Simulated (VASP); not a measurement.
# W4C in VASP: single point with PBE

Aim: the single point of W4C with PBE.

All numbers are computed with VASP 6.6.1; they aren't measurements. Logs are shortened: lines on timing, memory, paths and dates and some standing lists are left out, and cuts for length are marked.

### 1 The cell of the first run

The cell holds a slab with vacuum, 5 atoms: a = 2.855 Å, b = 4.037 Å, c = 20.957 Å, α = 90.00°, β = 90.00°, γ = 90.00°.

### 2 Single point, PBE, collinear spin

File INCAR:

```
SYSTEM = W4C
ALGO = Normal
DIPOL = 0.5 0.5 0.321
EDIFF = 1E-6
ENCUT = 520
GGA = PE
IDIPOL = 3
ISIF = 2
ISMEAR = 0
ISPIN = 2
LASPH = .TRUE.
LCHARG = .FALSE.
LDIPOL = .TRUE.
LMAXMIX = 4
LORBIT = 11
LREAL = .FALSE.
LWAVE = .FALSE.
MAGMOM = 0 0 0 0 2
NBANDS = 42
NELM = 150
PREC = Accurate
SIGMA = 0.1
```

File KPOINTS:

```
k-points
0
G
  9 7 1
  0 0 0
```

File POSCAR:

```
W4C
1.0
    2.8547213223      0.0000000000      0.0000000000
    0.0000000000      4.0371856108      0.0000000000
    0.0000000000      0.0000000000     20.9570327682
W C
4 1
Direct
    0.5000000000      0.5000000000      0.1908667150
    0.0000000000      0.0000000000      0.2589756250
    0.5000000000      0.5000000000      0.3262417340
    0.0000000000      0.0000000000      0.3796831763
    0.5000000000      0.0000000000      0.4498266941
```

Potentials or basis: VASP PAW PBE potentials, release 64 (W_sv, C).

Run with:

```console
$ cat potpaw_PBE.64/W_sv/POTCAR potpaw_PBE.64/C/POTCAR > POTCAR
$ mpirun -np 1 vasp_std > vasp.out
```

OUTCAR:

```text
SYSTEM = W4C
   EDIFF = 1E-6
   ENCUT = 520
   GGA = PE
   ISIF = 2
   ISMEAR = 0
   ISPIN = 2
   LASPH = .TRUE.
   LORBIT = 11
   LREAL = .FALSE.
   NELM = 150
   PREC = Accurate

 ion  position               nearest neighbor table
   1  0.500  0.500  0.191-   3 2.84   2 2.85   2 2.85   2 2.85   2 2.85
   2  0.000  0.000  0.259-   4 2.53   3 2.85   3 2.85   3 2.85   3 2.85   1 2.85   1 2.85   1 2.85
                             1 2.85
   3  0.500  0.500  0.326-   4 2.71   4 2.71   4 2.71   4 2.71   1 2.84   2 2.85   2 2.85   2 2.85
                             2 2.85
   4  0.000  0.000  0.380-   5 2.05   5 2.05   2 2.53   3 2.71   3 2.71   3 2.71   3 2.71
   5  0.500  0.000  0.450-   4 2.05   4 2.05

  LATTYP: Found a simple orthorhombic cell.
 ALAT       =     2.8547213223
 B/A-ratio  =     1.4142135624
 C/A-ratio  =     7.3411833949

  Lattice vectors:

 A1 = (   2.8547213223,   0.0000000000,   0.0000000000)
 A2 = (   0.0000000000,   4.0371856108,   0.0000000000)
 A3 = (   0.0000000000,   0.0000000000,  20.9570327682)

Analysis of symmetry for initial positions (statically):
=====================================================================
 Subroutine PRICEL returns:
 Original cell was already a primitive cell.

 Routine SETGRP: Setting up the symmetry group for a
 simple orthorhombic supercell.

 Subroutine GETGRP returns: Found  4 space group operations
 (whereof  4 operations were pure point group operations)
 out of a pool of  8 trial point group operations.

The static configuration has the point symmetry C_2v.

Analysis of symmetry for dynamics (positions and initial velocities):
=====================================================================
 Subroutine PRICEL returns:
 Original cell was already a primitive cell.

 Routine SETGRP: Setting up the symmetry group for a
 simple orthorhombic supercell.

 Subroutine GETGRP returns: Found  4 space group operations
 (whereof  4 operations were pure point group operations)
 out of a pool of  8 trial point group operations.

The dynamic configuration has the point symmetry C_2v.

Analysis of structural, dynamic, and magnetic symmetry:
=====================================================================
 Subroutine PRICEL returns:
 Original cell was already a primitive cell.

 Routine SETGRP: Setting up the symmetry group for a
 simple orthorhombic supercell.

 Subroutine GETGRP returns: Found  4 space group operations
 (whereof  4 operations were pure point group operations)
 out of a pool of  8 trial point group operations.

[... 143 lines left out ...]

 dipolmoment           0.000000      0.000000      0.160687 electrons x Angstroem

 Free energy of the ion-electron system (eV)
  ---------------------------------------------------
  ext. energy  EPLUGINS =         0.00000000
  ---------------------------------------------------
  free energy    TOTEN  =       -52.47141339 eV

  energy without entropy =      -52.44297360  energy(sigma->0) =      -52.45719350

 E-fermi :  -0.6834     XC(G=0):  -5.0121

 val. band max:       -0.7172726273   @ k =   0.0000   0.1429   0.0000
 cond. band min:      -0.6804213080   @ k =   0.4444   0.2857   0.0000
 fundamental gap:      0.0368513193
 Fermi energy:        -0.6833862588

 spin component 1

 k-point     1 :       0.0000    0.0000    0.0000
  band No.  band energies     occupation
      1     -74.6111      1.00000
      2     -74.4624      1.00000
      3     -74.2629      1.00000
      4     -74.0034      1.00000
      5     -39.1577      1.00000
      6     -39.0715      1.00000
[... 889 lines left out ...]
     41       4.8256      0.00000
     42       5.9095      0.00000
 Fermi energy:        -0.6833862588

 spin component 2

 k-point     1 :       0.0000    0.0000    0.0000
  band No.  band energies     occupation
      1     -74.5583      1.00000
      2     -74.4612      1.00000
      3     -74.2650      1.00000
      4     -74.0025      1.00000
      5     -39.1442      1.00000
      6     -39.0702      1.00000
[... 889 lines left out ...]
     41       4.8204      0.00000
     42       5.9962      0.00000

------------------------ aborting loop because EDIFF is reached ----------------------------------------

 vacuum level on the upper side and lower side of the slab       (xc-potential included)         1.229        -1.231

  FORCE on cell =-STRESS in cart. coord.  units (eV):
  Direction    XX          YY          ZZ          XY          YZ          ZX
  --------------------------------------------------------------------------------------
  -------------------------------------------------------------------------------------
  Total       -0.9038624      1.0521939     -0.0924255      0.0000000      0.0000000      0.0000000
  in kB       -5.9957110      6.9796579     -0.6130986      0.0000000      0.0000000      0.0000000
  external PRESSURE =       0.1236161 kB  Pullay stress =       0.0000000 kB

 VOLUME and BASIS-vectors are now :
 -----------------------------------------------------------------------------
  energy-cutoff  :      520.00
  volume of cell :      241.53
      direct lattice vectors                 reciprocal lattice vectors
     2.854721322  0.000000000  0.000000000     0.350296890  0.000000000  0.000000000
     0.000000000  4.037185611  0.000000000     0.000000000  0.247697306  0.000000000
     0.000000000  0.000000000 20.957032768     0.000000000  0.000000000  0.047716679

 POSITION                                       TOTAL-FORCE (eV/Angst)
 -----------------------------------------------------------------------------------
      1.42736      2.01859      4.00000         0.000000      0.000000      2.216444
      0.00000      0.00000      5.42736         0.000000      0.000000     -4.025846
      1.42736      2.01859      6.83706         0.000000      0.000000     -1.207092
      0.00000      0.00000      7.95703         0.000000      0.000000      4.934423
      1.42736      0.00000      9.42703         0.000000      0.000000     -1.917929
 -----------------------------------------------------------------------------------
    total drift:                                0.000000     -0.000000      0.000002

  FREE ENERGIE OF THE ION-ELECTRON SYSTEM (eV)
  ---------------------------------------------------
  free  energy   TOTEN  =       -52.4714133898 eV

  energy  without entropy=      -52.4429736011  energy(sigma->0) =      -52.45719350

 vacuum level on the upper side and lower side of the slab         5.987         3.465

 total charge

# of ion       s       p       d       tot
------------------------------------------
    1        2.408   6.134   3.308  11.850
    2        2.419   6.305   3.334  12.058
    3        2.411   6.301   3.419  12.131
    4        2.451   6.333   3.565  12.349
    5        0.985   1.227   0.000   2.211
--------------------------------------------------
tot         10.675  26.299  13.626  50.600

 magnetization (x)

# of ion       s       p       d       tot
------------------------------------------
    1        0.007   0.012   0.118   0.136
    2       -0.001   0.000  -0.012  -0.012
    3        0.000   0.001  -0.005  -0.004
    4       -0.000   0.000   0.002   0.002
    5        0.000  -0.002   0.000  -0.002
--------------------------------------------------
tot          0.006   0.011   0.104   0.121
```

stdout:

```text
POSCAR found type information on POSCAR W C
 POSCAR found :  2 types and       5 ions
 scaLAPACK will be used
 LDA part: xc-table for (Slater+PW92), standard interpolation
 POSCAR, INCAR and KPOINTS ok, starting setup
 FFT: planning ... GRIDC
 FFT: planning ... GRID_SOFT
 FFT: planning ... GRID
 WAVECAR not read
 entering main loop
```

It took 20 min on 1 thread of Intel Xeon 8481C, shared host; peak memory 0.59 GiB.

Results:

```
Free energy                                           : -52.4714 eV
Largest force                                         : 4.934 eV/Å
Net moment                                            : 0.20 μB per cell
Site moments                                          : W +0.14, -0.01, -0.00, +0.00; C -0.00 μB
Valence electrons inside the program's atomic spheres : W 11.85, 12.06, 12.13, 12.35; C 2.21
```

Forces in eV/Å, atoms in the order of the input:
```
W    0.000  0.000  2.216
W    0.000  0.000 -4.026
W    0.000  0.000 -1.207
W    0.000  0.000  4.934
C    0.000  0.000 -1.918
```

Caveat: spin-orbit coupling is left out, which moves the levels of the heavy elements.
